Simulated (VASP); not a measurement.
# AlGa3As4 (P-43m) in VASP: a series of runs, part 2 of 2

VASP 6.6.1.

## (5) Relaxation of cell and atoms, PBEsol

INCAR reads:

```
SYSTEM = AlGa3As4
ALGO     = Normal         ! electronic algorithm
EDIFF    = 1E-7           ! SCF threshold, eV
EDIFFG   = -0.005         ! ionic threshold
ENCUT    = 500            ! plane-wave cutoff, eV
GGA      = PS             ! functional
GGA_COMPAT= .FALSE.      
IBRION   = 2              ! ionic algorithm
ISIF     = 3              ! what is computed and relaxed
ISMEAR   = 0              ! smearing method
LASPH    = .TRUE.         ! aspherical terms in the spheres
LCHARG   = .FALSE.        ! write CHGCAR
LREAL    = .FALSE.        ! projectors in reciprocal space
LWAVE    = .FALSE.        ! write WAVECAR
NELM     = 120            ! most SCF steps
NELMIN   = 4            
NSW      = 100            ! ionic steps
PREC     = Accurate       ! precision mode
SIGMA    = 0.02           ! smearing width, eV
```

KPOINTS reads:

```
k-points
0
G
  6 6 6
  0 0 0
```

POSCAR reads:

```
AlGa3As4
1.0
    5.6554750000      0.0000000000      0.0000000000
    0.0000000000     -5.6554750000      0.0000000000
    0.0000000000      0.0000000000     -5.6554750000
Al Ga As
1 3 4
Direct
    0.0000000000      0.5000000000      0.5000000000
    0.5000000000      0.0000000000      0.5000000000
    0.5000000000      0.5000000000      0.0000000000
    0.0000000000      0.0000000000      0.0000000000
    0.2500000000      0.2500000000      0.2500000000
    0.7500000000      0.7500000000      0.2500000000
    0.7500000000      0.2500000000      0.7500000000
    0.2500000000      0.7500000000      0.7500000000
```

Potentials or basis: VASP PAW PBE potentials, release 64 (Al, Ga_d, As).

On the command line:

```
$ cat potpaw_PBE.64/Al/POTCAR potpaw_PBE.64/Ga_d/POTCAR potpaw_PBE.64/As/POTCAR > POTCAR
$ mpirun -np 1 vasp_std > vasp.out
```

OUTCAR:

```text
SYSTEM = AlGa3As4
   EDIFF = 1E-7
   EDIFFG = -0.005
   ENCUT = 500
   GGA = PS
   IBRION = 2
   ISIF = 3
   ISMEAR = 0
   LASPH = .TRUE.
   LREAL = .FALSE.
   NELM = 120
   NELMIN = 4
   NSW = 100
   PREC = Accurate

 ion  position               nearest neighbor table
   1  0.000  0.500  0.500-   5 2.45   6 2.45   7 2.45   8 2.45
   2  0.500  0.000  0.500-   5 2.45   6 2.45   7 2.45   8 2.45
   3  0.500  0.500  0.000-   5 2.45   6 2.45   7 2.45   8 2.45
   4  0.000  0.000  0.000-   5 2.45   6 2.45   7 2.45   8 2.45
   5  0.250  0.250  0.250-   1 2.45   2 2.45   3 2.45   4 2.45
   6  0.750  0.750  0.250-   1 2.45   2 2.45   3 2.45   4 2.45
   7  0.750  0.250  0.750-   1 2.45   2 2.45   3 2.45   4 2.45
   8  0.250  0.750  0.750-   1 2.45   2 2.45   3 2.45   4 2.45

  LATTYP: Found a simple cubic cell.
 ALAT       =     5.6554750000

  Lattice vectors:

 A1 = (   5.6554750000,   0.0000000000,   0.0000000000)
 A2 = (   0.0000000000,  -5.6554750000,   0.0000000000)
 A3 = (   0.0000000000,   0.0000000000,  -5.6554750000)

Analysis of symmetry for initial positions (statically):
=====================================================================
[... 169 lines left out ...]
 maximum number of plane-waves:      4636
 NGX is ok and might be reduce to    42
   NGX = 21   NGY = 21   NGZ = 21

--------------------------------------- Ionic step        1  -------------------------------------------

 number of electron      62.0000052 magnetization

 Free energy of the ion-electron system (eV)
  ---------------------------------------------------
  ext. energy  EPLUGINS =         0.00000000
  ---------------------------------------------------
  free energy    TOTEN  =       -37.31399250 eV

  energy without entropy =      -37.31399250  energy(sigma->0) =      -37.31399250

------------------------ aborting loop because EDIFF is reached ----------------------------------------

  FORCE on cell =-STRESS in cart. coord.  units (eV):
  Direction    XX          YY          ZZ          XY          YZ          ZX
  --------------------------------------------------------------------------------------
  -------------------------------------------------------------------------------------
  Total        0.5671242      0.5671242      0.5671242     -0.0000000     -0.0000000     -0.0000000
  in kB        5.0232120      5.0232120      5.0232120     -0.0000000     -0.0000000     -0.0000000
  external PRESSURE =       5.0232120 kB  Pullay stress =       0.0000000 kB
[... 71 lines left out ...]
--------------------------------------- Ionic step        3  -------------------------------------------

 number of electron      62.0000066 magnetization

 Free energy of the ion-electron system (eV)
  ---------------------------------------------------
  ext. energy  EPLUGINS =         0.00000000
  ---------------------------------------------------
  free energy    TOTEN  =       -37.31597817 eV

  energy without entropy =      -37.31597817  energy(sigma->0) =      -37.31597817

 E-fermi :   3.8459     XC(G=0):  -9.5987

 val. band max:        3.7244726038   @ k =   0.0000   0.0000   0.0000
 cond. band min:       4.4652365808   @ k =   0.0000   0.0000   0.0000
 fundamental gap:      0.7407639770
 Fermi energy:         3.8459098511

 k-point     1 :       0.0000    0.0000    0.0000
  band No.  band energies     occupation
      1     -11.0039      2.00000
      2     -11.0039      2.00000
      3     -11.0039      2.00000
      4     -10.9114      2.00000
      5     -10.9114      2.00000
      6     -10.9114      2.00000
[... 824 lines left out ...]
  FREE ENERGIE OF THE ION-ELECTRON SYSTEM (eV)
  ---------------------------------------------------
  free  energy   TOTEN  =       -37.3159781673 eV

  energy  without entropy=      -37.3159781673  energy(sigma->0) =      -37.31597817

 reached required accuracy - stopping structural energy minimisation
```

OSZICAR:

```text
N       E                     dE             d eps       ncg     rms          rms(c)
DAV:   1     0.489096146836E+03    0.48910E+03   -0.27482E+04  1551   0.211E+03
[... 28 lines left out ...]
DAV:   1    -0.373207033547E+02   -0.51384E-02   -0.71360E-02  2040   0.335E+00    0.397E-01
DAV:   2    -0.373170558583E+02    0.36475E-02   -0.94256E-03  2128   0.139E+00    0.186E-01
DAV:   3    -0.373160694100E+02    0.98645E-03   -0.16437E-03  2056   0.498E-01    0.365E-02
DAV:   4    -0.373159857438E+02    0.83666E-04   -0.23756E-04  1935   0.163E-01    0.123E-02
DAV:   5    -0.373159788564E+02    0.68874E-05   -0.15728E-05  1911   0.384E-02    0.303E-03
DAV:   6    -0.373159781604E+02    0.69597E-06   -0.52005E-06  1843   0.279E-02    0.180E-03
DAV:   7    -0.373159781673E+02   -0.69003E-08   -0.28804E-07  1404   0.437E-03
   3 F= -.37315978E+02 E0= -.37315978E+02  d E =-.198567E-02
```

Wall time 6.2 min (1 thread of Intel Xeon 8259CL, shared host); peak memory 0.33 GiB.

What came out:

| Property | Result |
| --- | --- |
| Free energy | -37.3160 eV |
| Relaxed volume | 22.77 Å³/atom |
| Relaxed cell | a = 5.669 Å, b = 5.669 Å, c = 5.669 Å, α = 90.00°, β = 90.00°, γ = 90.00° |
| Space group after relaxing (to 0.05 Å) | P-43m (No. 215) |
| Energy gained by relaxing | 0.2 meV/atom |
| Ionic steps | 3 |
| Pressure after relaxing | 0.0 GPa |
| Band gap on the k mesh | 0.74 eV, direct |

Step by step:
```csv
step,energy change (eV),largest force (eV/Å),pressure (GPa),volume (Å³)
1,0.0000,0.0081,0.50,180.89
2,-0.0016,0.0014,-0.23,182.75
3,-0.0020,0.0036,0.01,182.16
```

Final structure:
```yaml
crystal:
  lattice:
    - [5.66872, 0.00000, 0.00000]
    - [0.00000, -5.66872, 0.00000]
    - [0.00000, 0.00000, -5.66872]
  atoms:
    - { symbol: Al, position: [0.00000, 0.50000, 0.50000] }
    - { symbol: Ga, position: [0.50000, 0.00000, 0.50000] }
    - { symbol: Ga, position: [0.50000, 0.50000, 0.00000] }
    - { symbol: Ga, position: [0.00000, 0.00000, 0.00000] }
    - { symbol: As, position: [0.25003, 0.24997, 0.24997] }
    - { symbol: As, position: [0.74997, 0.75003, 0.24997] }
    - { symbol: As, position: [0.74997, 0.24997, 0.75003] }
    - { symbol: As, position: [0.25003, 0.75003, 0.75003] }
```

Caveat: the PAW data sets were made with another functional, which shifts forces and pressure a little. A k mesh can miss the band edges.

## (6) The runs side by side

```tsv
task	cell	k mesh	smearing	gap on the mesh (eV)	pressure (GPa)
single point	a = 5.655 Å, 8 atoms	4 × 4 × 4	gaussian 0.1 eV	0.79	0.4
single point	a = 5.663 Å, 8 atoms	6 × 6 × 6	gaussian 0.02 eV	0.76	0.2
single point	a = 5.664 Å, 8 atoms	6 × 6 × 6	gaussian 0.01 eV	0.76	0.2
relaxation of cell and atoms	relaxed from a = 5.655 Å, 8 atoms	6 × 6 × 6	gaussian 0.02 eV	0.74	0.0
```

Alike in all rows: level PBEsol; potentials or basis VASP PAW PBE potentials, release 64 (Al, Ga_d, As); no spin polarisation; cutoff (eV) 500.

Caveats: the PAW data sets were made with another functional, which shifts forces and pressure a little.

Absolute energies hang on the potentials; compare differences alone.
